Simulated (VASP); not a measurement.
# LuH2 in VASP: a series of runs

The runs below take LuH2 through single point, relaxation of cell and atoms, with BLYP+D3(BJ), r2SCAN+D4, r2SCAN.

All numbers are computed with VASP 6.6.1; they aren't measurements. Logs are shortened: lines on timing, memory, paths and dates and some standing lists are left out, and cuts for length are marked.

**1. The cell of the first run**

It takes space group R-3m (No. 166, trigonal). Conventional cell: a = 3.491 Å, b = 3.491 Å, c = 8.573 Å, α = 90.00°, β = 90.00°, γ = 120.00°. Lu (site symmetry -3m) has 8 H at 2.14 Å within 2.8 Å. H (site symmetry 3m) has 4 Lu at 2.14 Å and 6 H at 2.47 Å within 2.8 Å.

**2. Single point, BLYP+D3(BJ)**

INCAR

```
AGGAC = 1.0
AGGAX = 1.0
ALDAC = 0.0
ALDAX = 1.0
ALGO = Normal
EDIFF = 1E-6
ENCUT = 520
GGA = B5
ISIF = 2
ISMEAR = 1
ISYM = 0
IVDW = 12
LASPH = T
LCHARG = F
LREAL = F
LWAVE = F
NBANDS = 20
NELM = 100
PREC = Accurate
SIGMA = 0.1
VDW_A1 = 0.4298
VDW_A2 = 4.2359
VDW_S6 = 1.0
VDW_S8 = 2.6996
```

KPOINTS

```
Automatic mesh
0
Gamma
  5 5 5
  0.5 0.5 0.5
```

POSCAR

```
LuH2
1.0
    0.0041811829      2.4726264461      2.4726264461
    2.4726264461      0.0041811829      2.4726264461
    2.4726264461      2.4726264461      0.0041811829
Lu H
1 2
Direct
    0.0000000000      0.0000000000      0.0000000000
    0.2497944403      0.2497944403      0.2497944403
    0.7502055597      0.7502055597      0.7502055597
```

Potentials or basis: VASP PAW PBE potentials, release 64 (Lu, H).

The run is started by

```console
> cat potpaw_PBE.64/Lu/POTCAR potpaw_PBE.64/H/POTCAR > POTCAR
> mpirun -np 1 vasp_std > vasp.out
```

OUTCAR:

```text
EDIFF = 1E-6
   ENCUT = 520
   GGA = B5
   ISIF = 2
   ISMEAR = 1
   ISYM = 0
   IVDW = 12
   LASPH = T
   LREAL = F
   NELM = 100
   PREC = Accurate
 IVDW          = 12

 ion  position               nearest neighbor table
   1  0.000  0.000  0.000-   3 2.14   3 2.14   3 2.14   2 2.14   2 2.14   2 2.14   3 2.14   2 2.14

   2  0.250  0.250  0.250-   1 2.14   1 2.14   1 2.14   1 2.14
   3  0.750  0.750  0.750-   1 2.14   1 2.14   1 2.14   1 2.14

IMPORTANT INFORMATION: All symmetrisations will be switched off!
NOSYMM: (Re-)initialisation of all symmetry stuff for point group C_1.

----------------------------------------------------------------------------------------

                                     Primitive cell

  volume of cell :      30.1580

  direct lattice vectors                    reciprocal lattice vectors
     0.004181183  2.472626446  2.472626446    -0.202727764  0.202385533  0.202385533
     2.472626446  0.004181183  2.472626446     0.202385533 -0.202727764  0.202385533
     2.472626446  2.472626446  0.004181183     0.202385533  0.202385533 -0.202727764

  length of vectors
     3.496824354  3.496824354  3.496824354     0.350739725  0.350739725  0.350739725

  position of ions in fractional coordinates (direct lattice)
     0.000000000  0.000000000  0.000000000
     0.249794440  0.249794440  0.249794440
     0.750205560  0.750205560  0.750205560

  ion indices of the primitive-cell ions
   primitive index   ion index
                 1           1
                 2           2
                 3           3

----------------------------------------------------------------------------------------

 KPOINTS: Automatic mesh

Automatic generation of k-mesh.
 Grid dimensions read from file:
 generate k-points for:    5    5    5

 Generating k-lattice:

  Cartesian coordinates                     Fractional coordinates (reciprocal lattice)
    -0.040545553  0.040477107  0.040477107     0.200000000  0.000000000  0.000000000
     0.040477107 -0.040545553  0.040477107     0.000000000  0.200000000  0.000000000
     0.040477107  0.040477107 -0.040545553     0.000000000  0.000000000  0.200000000

  Length of vectors
     0.070147945  0.070147945  0.070147945

  Shift w.r.t. Gamma in fractional coordinates (k-lattice)
     0.500000000  0.500000000  0.500000000

 Subroutine IBZKPT returns following result:
 ===========================================

 Found     63 irreducible k-points:

 Following reciprocal coordinates:
            Coordinates               Weight
  0.100000  0.100000  0.100000      2.000000
  0.300000  0.100000  0.100000      2.000000
  0.100000  0.300000  0.100000      2.000000
  0.100000  0.100000  0.300000      2.000000
  0.500000  0.100000  0.100000      2.000000
  0.100000  0.500000  0.100000      2.000000
[... 16 lines left out ...]
 -0.300000  0.300000  0.100000      2.000000
  0.300000 -0.100000 -0.300000      2.000000
 [... further k-points ...]
   k-points           NKPTS =     63   k-points in BZ     NKDIM =     63   number of bands    NBANDS=     20
   number of dos      NEDOS =    301   number of ions     NIONS =      3
   total plane-waves  NPLWV =  21952
   dimension x,y,z NGX =    28 NGY =   28 NGZ =   28
   dimension x,y,z NGXF=    56 NGYF=   56 NGZF=   56
   ions per type =               1   2
   NGX,Y,Z   is equivalent  to a cutoff of  13.31, 13.31, 13.31 a.u.
   NGXF,Y,Z  is equivalent  to a cutoff of  26.62, 26.62, 26.62 a.u.
 SYSTEM =  unknown system
   PREC   = accura    normal or accurate (medium, high low for compatibility)
   ISTART =      0    job   : 0-new  1-cont  2-samecut
   ICHARG =      2    charge: 1-file 2-atom 10-const
   ISPIN  =      1    spin polarized calculation?
   LNONCOLLINEAR =      F non collinear calculations
   LSORBIT =      F    spin-orbit coupling
   LASPH  =      T    aspherical Exc in radial PAW
   ENCUT  =  520.0 eV  38.22 Ry    6.18 a.u.   6.50  6.50  6.50*2*pi/ulx,y,z
   NELM   =    100;   NELMIN=  2; NELMDL= -5     # of ELM steps
   EDIFF  = 0.1E-05   stopping-criterion for ELM
   LREAL  =      F    real-space projection
   EDIFFG = 0.1E-04   stopping-criterion for IOM
   NSW    =      0    number of steps for IOM
   IBRION =     -1    ionic relax: 0-MD 1-quasi-New 2-CG
   NFREE  =      0    steps in history (QN), initial steepest desc. (CG)
   ISIF   =      2    stress and relaxation
   ISYM   =      0    0-nonsym 1-usesym 2-fastsym
   POTIM  = 0.5000    time-step for ionic-motion
   TEBEG  =    0.0;   TEEND  =   0.0 temperature during run
   PSTRESS=    0.0 pullay stress
   NELECT =      27.0000    total number of electrons
   NUPDOWN=      -1.0000    fix difference up-down
   EMIN   =  10.00;   EMAX   =-10.00  energy-range for DOS
   EFERMI =   0.00;   METHOD = LEGACY
   ISMEAR =     1;   SIGMA  =   0.10  broadening in eV -4-tet -1-fermi 0-gaus
   EFERMI_NEDOS =   21; number of points for ismear=-14 and -15
   IALGO  =     38    algorithm
   IMIX   =      4    mixing-type and parameters
     AMIX     =   0.40;   BMIX     =  1.00
     AMIX_MAG =   1.60;   BMIX_MAG =  1.00
  volume/ion in A,a.u.               =      10.05        67.84
  Fermi-wavevector in a.u.,A,eV,Ry     =   1.577836  2.981678 33.872614  2.489567
  Thomas-Fermi vector in A             =   2.678458
   LORBIT       =      0    0 simple, 1 ext, 2 COOP (PROOUT), +10 PAW based schemes
   GGA     = B5    functional components
   LHFCALC =     F    Hartree Fock is set to
   AEXX    =    0.0000 exact exchange contribution
   IVDW    =    12    specifies the selected vdW correction
   LEPSILON=     F    determine dielectric tensor
   LRPA    =     F    only Hartree local field effects (RPA)
 non-spin polarized calculation
 Methfessel and Paxton  Order N= 1 SIGMA  =   0.10
  energy-cutoff  :      520.00
  volume of cell :       30.16
 maximum number of plane-waves:       828
 NGX is ok and might be reduce to    28

 number of electron      26.9999997 magnetization

 Free energy of the ion-electron system (eV)
  ---------------------------------------------------
  ext. energy  EPLUGINS =         0.00000000
  ---------------------------------------------------
  free energy    TOTEN  =       -12.15924755 eV

  energy without entropy =      -12.15794844  energy(sigma->0) =      -12.15881452

 E-fermi :   3.3845     XC(G=0): -10.7550

 val. band max:        3.0872340340   @ k =   0.3000  -0.1000  -0.3000
 cond. band min:       3.3943747598   @ k =   0.5000   0.5000   0.3000
 fundamental gap:      0.3071407258
 Fermi energy:         3.3844729172

 k-point     1 :       0.1000    0.1000    0.1000
  band No.  band energies     occupation
      1     -52.4977      2.00000
      2     -23.2527      2.00000
      3     -23.2042      2.00000
      4     -23.2042      2.00000
      5      -5.8622      2.00000
      6      -1.9020      2.00000
[... 12 lines left out ...]
     19      12.8414      0.00000
     20      16.9757      0.00000

 k-point     2 :       0.3000    0.1000    0.1000
  band No.  band energies     occupation
      1     -52.4856      2.00000
      2     -23.4528      2.00000
      3     -23.2686      2.00000
      4     -23.2230      2.00000
      5      -4.7316      2.00000
      6      -1.9335      2.00000
[... 12 lines left out ...]
     19      11.9011      0.00000
     20      14.7664      0.00000

 k-point     3 :       0.1000    0.3000    0.1000
  band No.  band energies     occupation
      1     -52.4856      2.00000
      2     -23.4528      2.00000
      3     -23.2686      2.00000
      4     -23.2230      2.00000
      5      -4.7316      2.00000
      6      -1.9335      2.00000
[... 12 lines left out ...]
     19      11.9011      0.00000
     20      14.7664      0.00000

 k-point     4 :       0.1000    0.1000    0.3000
  band No.  band energies     occupation
      1     -52.4856      2.00000
      2     -23.4528      2.00000
      3     -23.2686      2.00000
      4     -23.2230      2.00000
      5      -4.7316      2.00000
      6      -1.9335      2.00000
[... 12 lines left out ...]
     19      11.9011      0.00000
     20      14.7664      0.00000

 k-point     5 :       0.5000    0.1000    0.1000
  band No.  band energies     occupation
      1     -52.4714      2.00000
      2     -23.6930      2.00000
      3     -23.3048      2.00000
      4     -23.2652      2.00000
      5      -3.4205      2.00000
      6      -1.8895      2.00000
[... 12 lines left out ...]
     19      10.4219      0.00000
     20      13.8472      0.00000

 k-point     6 :       0.1000    0.5000    0.1000
  band No.  band energies     occupation
      1     -52.4714      2.00000
      2     -23.6930      2.00000
      3     -23.3048      2.00000
      4     -23.2652      2.00000
      5      -3.4205      2.00000
      6      -1.8895      2.00000
[... 12 lines left out ...]
     19      10.4219      0.00000
     20      13.8472      0.00000

 k-point     7 :       0.1000    0.1000    0.5000
  band No.  band energies     occupation
      1     -52.4714      2.00000
      2     -23.6930      2.00000
      3     -23.3048      2.00000
      4     -23.2652      2.00000
      5      -3.4205      2.00000
      6      -1.8895      2.00000
[... 12 lines left out ...]
     19      10.4219      0.00000
     20      13.8472      0.00000
[... 277 lines left out ...]
 k-point    20 :      -0.3000    0.5000   -0.1000
  band No.  band energies     occupation
      1     -52.4682      2.00000
      2     -23.6202      2.00000
      3     -23.3981      2.00000
      4     -23.3195      2.00000
      5      -2.6964      2.00000
      6      -2.0130      2.00000
[... 12 lines left out ...]
     19      12.5707      0.00000
     20      13.3821      0.00000

 k-point    21 :       0.3000    0.1000    0.5000
  band No.  band energies     occupation
      1     -52.4682      2.00000
      2     -23.6202      2.00000
      3     -23.3981      2.00000
      4     -23.3195      2.00000
      5      -2.6964      2.00000
      6      -2.0130      2.00000
[... 12 lines left out ...]
     19      12.5707      0.00000
     20      13.3821      0.00000

 k-point    22 :      -0.1000   -0.3000    0.5000
  band No.  band energies     occupation
      1     -52.4682      2.00000
      2     -23.6202      2.00000
      3     -23.3981      2.00000
      4     -23.3195      2.00000
      5      -2.6964      2.00000
      6      -2.0130      2.00000
[... 12 lines left out ...]
     19      12.5707      0.00000
     20      13.3821      0.00000

 k-point    23 :      -0.3000    0.3000    0.1000
  band No.  band energies     occupation
      1     -52.4660      2.00000
      2     -23.6128      2.00000
      3     -23.4650      2.00000
      4     -23.3091      2.00000
      5      -2.5460      2.00000
      6      -1.9366      2.00000
[... 12 lines left out ...]
     19      12.4708      0.00000
     20      13.2144      0.00000

 k-point    24 :       0.3000   -0.1000   -0.3000
  band No.  band energies     occupation
      1     -52.4660      2.00000
      2     -23.6128      2.00000
      3     -23.4650      2.00000
      4     -23.3091      2.00000
      5      -2.5460      2.00000
      6      -1.9366      2.00000
[... 12 lines left out ...]
     19      12.4708      0.00000
     20      13.2144      0.00000

 [... further k-points ...]

------------------------ aborting loop because EDIFF is reached ----------------------------------------

 Edisp (eV)   -1.36813

 E8    (eV) :    -1.0087

  FORCE on cell =-STRESS in cart. coord.  units (eV):
  Direction    XX          YY          ZZ          XY          YZ          ZX
  --------------------------------------------------------------------------------------
  -------------------------------------------------------------------------------------
  Total       0.11389     0.11382     0.11384    -0.00054    -0.00053    -0.00049
  in kB       6.05050     6.04676     6.04787    -0.02855    -0.02831    -0.02599
  external pressure =        6.05 kB  Pullay stress =        0.00 kB

 VOLUME and BASIS-vectors are now :
 -----------------------------------------------------------------------------
  energy-cutoff  :      520.00
  volume of cell :       30.16
      direct lattice vectors                 reciprocal lattice vectors
     0.004181183  2.472626446  2.472626446    -0.202727764  0.202385533  0.202385533
     2.472626446  0.004181183  2.472626446     0.202385533 -0.202727764  0.202385533
     2.472626446  2.472626446  0.004181183     0.202385533  0.202385533 -0.202727764

 POSITION                                       TOTAL-FORCE (eV/Angst)
 -----------------------------------------------------------------------------------
      0.00000      0.00000      0.00000        -0.000004     -0.000003      0.000003
      1.23634      1.23634      1.23634        -0.000122     -0.000117     -0.000122
      3.71309      3.71309      3.71309         0.000127      0.000120      0.000120
 -----------------------------------------------------------------------------------
    total drift:                               -0.000004     -0.000009     -0.000010

  FREE ENERGIE OF THE ION-ELECTRON SYSTEM (eV)
  ---------------------------------------------------
  free  energy   TOTEN  =       -13.5273772210 eV

  energy  without entropy=      -13.5260781041  energy(sigma->0) =      -13.52694418
```

Wall time 27 s (1 thread of Intel Xeon 6975P-C (Granite Rapids), shared host); peak memory 0.2 GiB.

What came out:

```
Free energy                : -13.5274 eV
Pressure                   : 0.6 GPa
Band gap on the k mesh     : zero (an odd number of electrons rules out a gap without spin polarisation)
Dispersion energy per atom : -0.456 eV
```

Caveat: the k points lie up to 0.44 Å⁻¹ apart, too coarse for converged energies and pressures of a metal; the PAW data sets were made with another functional, which shifts forces and pressure a little; spin-orbit coupling is left out, which moves the levels of the heavy elements; an odd number of electrons without spin polarisation forces a metal; a magnetic or distorted state may lie lower.

[end of part 1 of 2]

The gap in the log of VASP goes by the Fermi energy; the results here count the filled bands.